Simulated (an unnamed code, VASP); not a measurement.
## P: VASP beside the unnamed code

```
P
1.0
     1.74937    1.01000    3.04566
    -1.74937    1.01000    3.04566
     0.00000   -2.02000    3.04566
P
2
Cartesian
  0.0000 0.0000 2.0748
  0.0000 0.0000 7.0621
```

Alike in both runs: task single point; functional r2SCAN; k mesh 18 × 18 × 18; occupations gaussian, width 0.15 eV; no spin polarisation.

|  | VASP | unnamed code |
| --- | --- | --- |
| version | VASP 6.6.1 | unnamed code |
| potentials or method | VASP PAW PBE potentials, release 64 (P) | scalar-relativistic, plane waves, PAW |
| plane-wave cutoff (eV) | 520 | 500 |
| valence electrons in the cell | 10 | 10 |

```tsv
	VASP	unnamed code	unnamed code less VASP
gap on the k mesh at the Fermi level (eV)	none	none	-
pressure (GPa)	-1.0	-0.5	+0.55
traceless stress, the component that is largest in VASP (GPa)	2.45	2.27	-0.179
rms of the force components (eV/Å)	0.086	0.134	+0.0478
```

VASP's potentials were made for PBE, not for r2SCAN. Atom by atom the forces differ by 0.048 eV/Å (rms over components). A gap of «none» marks a metal or a gap that the smearing closes. The functional is the same, so the differences come from potentials, cutoffs and numerics.

How long it took:

- unnamed code: 25 s of wall time on 1 thread of an Arm Neoverse V2, started by `dft run input.yaml --threads 1 --pin off --max-ram 2560MiB --backend cpu --events-out ev --progress --plain --runs-dir out`.

Each run was timed once on a shared host, so it is rough. A time includes anything else that the run computed. The unnamed code was a development build.
